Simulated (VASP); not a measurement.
# AlAs (F-43m) in VASP: a series of runs, part 2 of 2

VASP 6.6.1. Earlier steps stand in the parts before.

### 3 Electric field gradients, PBEsol (23.58 Å³/atom)

This run uses another cell than the first one, of 23.58 Å³/atom.

Input file INCAR:

```
SYSTEM = AlAs
PREC = Accurate
ENCUT = 400
EDIFF = 1E-8
ISMEAR = -1
SIGMA = 0.05
LREAL = .FALSE.
LASPH = .TRUE.
NELM = 120
ALGO = Normal
ISIF = 2
LWAVE = .FALSE.
LCHARG = .FALSE.
GGA = PS
LEFG = .TRUE.
NBANDS = 11
GGA_COMPAT = .FALSE.
```

Input file KPOINTS:

```
regular mesh
0
G
  11 11 11
  0 0 0
```

Input file POSCAR:

```
AlAs
1.0
    0.0000000000      2.8676463766      2.8676463766
    2.8676463766      0.0000000000      2.8676463766
    2.8676463766      2.8676463766      0.0000000000
Al As
1 1
Direct
    0.0000000000      0.0000000000      0.0000000000
    0.7500000000      0.7500000000      0.7500000000
```

Potentials or basis: VASP PAW PBE potentials, release 64 (Al, As).

Launch:

```sh
$ cat potpaw_PBE.64/Al/POTCAR potpaw_PBE.64/As/POTCAR > POTCAR
$ mpirun -np 1 vasp_std > vasp.out
```

OUTCAR:

```text
SYSTEM = AlAs
   PREC = Accurate
   ENCUT = 400
   EDIFF = 1E-8
   ISMEAR = -1
   LREAL = .FALSE.
   LASPH = .TRUE.
   NELM = 120
   ISIF = 2
   GGA = PS

 ion  position               nearest neighbor table
   1  0.000  0.000  0.000-   2 2.48   2 2.48   2 2.48   2 2.48
   2  0.750  0.750  0.750-   1 2.48   1 2.48   1 2.48   1 2.48

  LATTYP: Found a face centered cubic cell.
 ALAT       =     5.7352927532

  Lattice vectors:

 A1 = (   0.0000000000,   2.8676463766,   2.8676463766)
 A2 = (   2.8676463766,   0.0000000000,   2.8676463766)
 A3 = (   2.8676463766,   2.8676463766,   0.0000000000)

Analysis of symmetry for initial positions (statically):
=====================================================================
 Subroutine PRICEL returns:
 Original cell was already a primitive cell.

 Routine SETGRP: Setting up the symmetry group for a
 face centered cubic supercell.

 Subroutine GETGRP returns: Found 24 space group operations
 (whereof 24 operations were pure point group operations)
 out of a pool of 48 trial point group operations.

The static configuration has the point symmetry T_d .

Analysis of symmetry for dynamics (positions and initial velocities):
=====================================================================
 Subroutine PRICEL returns:
 Original cell was already a primitive cell.

 Routine SETGRP: Setting up the symmetry group for a
 face centered cubic supercell.

 Subroutine GETGRP returns: Found 24 space group operations
 (whereof 24 operations were pure point group operations)
 out of a pool of 48 trial point group operations.

The dynamic configuration has the point symmetry T_d .

[... 478 lines left out ...]
      3       1.6227      2.00000
      4       3.0634      2.00000
      5       6.9625      0.00000
      6       8.2052      0.00000
      7       8.4829      0.00000
      8       9.1936      0.00000
      9      10.6386      0.00000
     10      13.1776      0.00000
     11      14.7505      0.00000

 [... further k-points ...]

------------------------ aborting loop because EDIFF is reached ----------------------------------------

  FORCE on cell =-STRESS in cart. coord.  units (eV):
  Direction    XX          YY          ZZ          XY          YZ          ZX
  --------------------------------------------------------------------------------------
  -------------------------------------------------------------------------------------
  Total       -0.5680002     -0.5680002     -0.5680002     -0.0000000      0.0000000     -0.0000000
  in kB      -19.2953319    -19.2953319    -19.2953319     -0.0000000      0.0000000     -0.0000000
  external PRESSURE =     -19.2953319 kB  Pullay stress =       0.0000000 kB

 VOLUME and BASIS-vectors are now :
 -----------------------------------------------------------------------------
  energy-cutoff  :      400.00
  volume of cell :       47.16
      direct lattice vectors                 reciprocal lattice vectors
     0.000000000  2.867646377  2.867646377    -0.174359016  0.174359016  0.174359016
     2.867646377  0.000000000  2.867646377     0.174359016 -0.174359016  0.174359016
     2.867646377  2.867646377  0.000000000     0.174359016  0.174359016 -0.174359016

 POSITION                                       TOTAL-FORCE (eV/Angst)
 -----------------------------------------------------------------------------------
      0.00000      0.00000      0.00000         0.000000      0.000000      0.000000
      4.30147      4.30147      4.30147        -0.000000     -0.000000     -0.000000
 -----------------------------------------------------------------------------------
    total drift:                               -0.000000     -0.000000     -0.000000

  FREE ENERGIE OF THE ION-ELECTRON SYSTEM (eV)
  ---------------------------------------------------
  free  energy   TOTEN  =       -10.0579183368 eV

  energy  without entropy=      -10.0579183256  energy(sigma->0) =      -10.05791833

 Electric field gradients (V/A^2)
---------------------------------------------------------------------
 ion       V_xx      V_yy      V_zz      V_xy      V_xz      V_yz
---------------------------------------------------------------------
   1       0.000    -0.000    -0.000    -0.000    -0.000    -0.000
   2       0.000    -0.000     0.000    -0.000    -0.000    -0.000
---------------------------------------------------------------------

 Electric field gradients after diagonalization (V/A^2)
 (convention: |V_zz| > |V_xx| > |V_yy|)
----------------------------------------------------------------------
 ion       V_xx      V_yy      V_zz     asymmetry (V_yy - V_xx)/ V_zz
----------------------------------------------------------------------
   1       0.000     0.000    -0.000       0.000
   2       0.000     0.000    -0.001       0.000
----------------------------------------------------------------------

           NMR quadrupolar parameters

 Cq : quadrupolar parameter    Cq=e*Q*V_zz/h
 eta: asymmetry parameters     (V_yy - V_xx)/ V_zz
 Q  : nuclear electric quadrupole moment in mb (millibarn)
----------------------------------------------------------------------
 ion       Cq(MHz)       eta       Q (mb)
----------------------------------------------------------------------
   1      -0.000       0.000       1.000
   2      -0.000       0.000       1.000
----------------------------------------------------------------------
```

OSZICAR:

```text
N       E                     dE             d eps       ncg     rms          rms(c)
DAV:   1     0.941189602510E+01    0.94119E+01   -0.25060E+03  1248   0.426E+02
DAV:   2    -0.954825011662E+01   -0.18960E+02   -0.18200E+02  1562   0.784E+01
DAV:   3    -0.103100178220E+02   -0.76177E+00   -0.76055E+00  1573   0.157E+01
DAV:   4    -0.103152057935E+02   -0.51880E-02   -0.51875E-02  1404   0.157E+00
DAV:   5    -0.103152986806E+02   -0.92887E-04   -0.92886E-04  1528   0.204E-01    0.316E+00
DAV:   6    -0.101027166275E+02    0.21258E+00   -0.35934E-01  1331   0.210E+00    0.179E+00
DAV:   7    -0.100596725512E+02    0.43044E-01   -0.16479E-01  1443   0.153E+00    0.646E-01
DAV:   8    -0.100578544717E+02    0.18181E-02   -0.10755E-02  1366   0.470E-01    0.961E-02
DAV:   9    -0.100578615303E+02   -0.70587E-05   -0.52474E-04  1454   0.119E-01    0.485E-02
DAV:  10    -0.100579144027E+02   -0.52872E-04   -0.58054E-05  1374   0.411E-02    0.841E-03
DAV:  11    -0.100579183343E+02   -0.39317E-05   -0.76717E-06  1491   0.131E-02    0.438E-03
DAV:  12    -0.100579183039E+02    0.30410E-07   -0.11092E-06  1422   0.474E-03    0.194E-03
DAV:  13    -0.100579183353E+02   -0.31345E-07   -0.45433E-08  1517   0.118E-03    0.108E-03
DAV:  14    -0.100579183368E+02   -0.14927E-08   -0.16782E-08  1352   0.543E-04
   1 F= -.10057918E+02 E0= -.10057918E+02  d E =-.111901E-07
```

stdout:

```text
POSCAR found type information on POSCAR AlAs
 POSCAR found :  2 types and       2 ions
 scaLAPACK will be used
 -----------------------------------------------------------------------------
|                                                                             |
|                                                                             |
|     You enforced a specific xc type in the INCAR file but a different       |
|     I HOPE YOU KNOW WHAT YOU ARE DOING!                                     |
|                                                                             |
 -----------------------------------------------------------------------------

 LDA part: xc-table for (Slater+PW92), standard interpolation
 POSCAR, INCAR and KPOINTS ok, starting setup
 FFT: planning ... GRIDC
 FFT: planning ... GRID_SOFT
 FFT: planning ... GRID
 WAVECAR not read
 entering main loop
ion   1

ion   2
```

It took 19 s on 1 thread of AMD EPYC 7R43 (Zen 3), shared host; peak memory 0.13 GiB.

What came out:

```yaml
Free_energy: -10.0579 eV
Pressure: -1.9 GPa
Band_gap_on_the_k_mesh: 1.43 eV (least direct gap 1.68 eV)
Largest_electric_field_gradient_by_atom: under 0.05 V/Å² on every atom
```

Caveat: the PAW data sets were made with another functional, which shifts forces and pressure a little; an odd mesh through Γ misses points on the zone boundary, where band edges can lie.

### 4 Electric field gradients, PBEsol (23.58 Å³/atom)

This run uses another cell than the first one, of 23.58 Å³/atom.

Input file INCAR:

```
PREC     = Accurate       # precision mode
ENCUT    = 400            # plane-wave cutoff, eV
EDIFF    = 1E-8           # SCF threshold, eV
ISMEAR   = -1             # smearing method
SIGMA    = 0.05           # smearing width, eV
LREAL    = F              # projectors in reciprocal space
LASPH    = T              # aspherical terms in the spheres
NELM     = 120            # most SCF steps
ALGO     = Normal         # electronic algorithm
ISIF     = 2              # what is computed and relaxed
LWAVE    = F              # write WAVECAR
LCHARG   = F              # write CHGCAR
GGA      = PS             # functional
LEFG     = T            
NBANDS   = 11             # bands
GGA_COMPAT= F
```

Input file KPOINTS:

```
Automatic mesh
0
Gamma
  11 11 11
```

POSCAR is that of step 3.

Potentials or basis: VASP PAW PBE potentials, release 64 (Al, As).

Launch:

```sh
$ cat potpaw_PBE.64/Al/POTCAR potpaw_PBE.64/As/POTCAR > POTCAR
$ mpirun -np 1 vasp_std > vasp.out
```

OUTCAR:

```text
PREC = Accurate
   ENCUT = 400
   EDIFF = 1E-8
   ISMEAR = -1
   LREAL = F
   LASPH = T
   NELM = 120
   ISIF = 2
   GGA = PS

 ion  position               nearest neighbor table
   1  0.000  0.000  0.000-   2 2.48   2 2.48   2 2.48   2 2.48
   2  0.750  0.750  0.750-   1 2.48   1 2.48   1 2.48   1 2.48

  LATTYP: Found a face centered cubic cell.
 ALAT       =     5.7352927532

  Lattice vectors:

 A1 = (   0.0000000000,   2.8676463766,   2.8676463766)
 A2 = (   2.8676463766,   0.0000000000,   2.8676463766)
 A3 = (   2.8676463766,   2.8676463766,   0.0000000000)

Analysis of symmetry for initial positions (statically):
=====================================================================
 Subroutine PRICEL returns:
 Original cell was already a primitive cell.

 Routine SETGRP: Setting up the symmetry group for a
 face centered cubic supercell.

[... 522 lines left out ...]
  energy-cutoff  :      400.00
  volume of cell :       47.16
      direct lattice vectors                 reciprocal lattice vectors
     0.000000000  2.867646377  2.867646377    -0.174359016  0.174359016  0.174359016
     2.867646377  0.000000000  2.867646377     0.174359016 -0.174359016  0.174359016
     2.867646377  2.867646377  0.000000000     0.174359016  0.174359016 -0.174359016

 POSITION                                       TOTAL-FORCE (eV/Angst)
 -----------------------------------------------------------------------------------
      0.00000      0.00000      0.00000         0.000000      0.000000      0.000000
      4.30147      4.30147      4.30147        -0.000000     -0.000000     -0.000000
 -----------------------------------------------------------------------------------
    total drift:                               -0.000000     -0.000000     -0.000000

  FREE ENERGIE OF THE ION-ELECTRON SYSTEM (eV)
  ---------------------------------------------------
  free  energy   TOTEN  =       -10.0579183368 eV

  energy  without entropy=      -10.0579183256  energy(sigma->0) =      -10.05791833

 Electric field gradients (V/A^2)
---------------------------------------------------------------------
 ion       V_xx      V_yy      V_zz      V_xy      V_xz      V_yz
---------------------------------------------------------------------
   1       0.000    -0.000    -0.000    -0.000    -0.000    -0.000
   2       0.000    -0.000     0.000    -0.000    -0.000    -0.000
---------------------------------------------------------------------

 Electric field gradients after diagonalization (V/A^2)
 (convention: |V_zz| > |V_xx| > |V_yy|)
----------------------------------------------------------------------
 ion       V_xx      V_yy      V_zz     asymmetry (V_yy - V_xx)/ V_zz
----------------------------------------------------------------------
   1       0.000     0.000    -0.000       0.000
   2       0.000     0.000    -0.001       0.000
----------------------------------------------------------------------

           NMR quadrupolar parameters

 Cq : quadrupolar parameter    Cq=e*Q*V_zz/h
 eta: asymmetry parameters     (V_yy - V_xx)/ V_zz
 Q  : nuclear electric quadrupole moment in mb (millibarn)
----------------------------------------------------------------------
 ion       Cq(MHz)       eta       Q (mb)
----------------------------------------------------------------------
   1      -0.000       0.000       1.000
   2      -0.000       0.000       1.000
----------------------------------------------------------------------
```

OSZICAR:

```text
N       E                     dE             d eps       ncg     rms          rms(c)
DAV:   1     0.941189602510E+01    0.94119E+01   -0.25060E+03  1248   0.426E+02
DAV:   2    -0.954825011662E+01   -0.18960E+02   -0.18200E+02  1562   0.784E+01
DAV:   3    -0.103100178220E+02   -0.76177E+00   -0.76055E+00  1573   0.157E+01
DAV:   4    -0.103152057935E+02   -0.51880E-02   -0.51875E-02  1404   0.157E+00
DAV:   5    -0.103152986806E+02   -0.92887E-04   -0.92886E-04  1528   0.204E-01    0.316E+00
DAV:   6    -0.101027166275E+02    0.21258E+00   -0.35934E-01  1331   0.210E+00    0.179E+00
DAV:   7    -0.100596725512E+02    0.43044E-01   -0.16479E-01  1443   0.153E+00    0.646E-01
DAV:   8    -0.100578544717E+02    0.18181E-02   -0.10755E-02  1366   0.470E-01    0.961E-02
DAV:   9    -0.100578615303E+02   -0.70587E-05   -0.52474E-04  1454   0.119E-01    0.485E-02
DAV:  10    -0.100579144027E+02   -0.52872E-04   -0.58054E-05  1374   0.411E-02    0.841E-03
DAV:  11    -0.100579183343E+02   -0.39317E-05   -0.76717E-06  1491   0.131E-02    0.438E-03
DAV:  12    -0.100579183039E+02    0.30410E-07   -0.11092E-06  1422   0.474E-03    0.194E-03
DAV:  13    -0.100579183353E+02   -0.31345E-07   -0.45433E-08  1517   0.118E-03    0.108E-03
DAV:  14    -0.100579183368E+02   -0.14927E-08   -0.16782E-08  1352   0.543E-04
   1 F= -.10057918E+02 E0= -.10057918E+02  d E =-.111901E-07
```

Run time: 18 s. Hardware: 1 thread of AMD EPYC 7R43 (Zen 3), shared host; peak memory 0.13 GiB.

What came out:

| Item | Value |
| --- | --- |
| Free energy | -10.0579 eV |
| Pressure | -1.9 GPa |
| Band gap on the k mesh | 1.43 eV (least direct gap 1.68 eV) |
| Largest electric field gradient by atom | under 0.05 V/Å² on every atom |

Caveat: the PAW data sets were made with another functional, which shifts forces and pressure a little; an odd mesh through Γ misses points on the zone boundary, where band edges can lie.
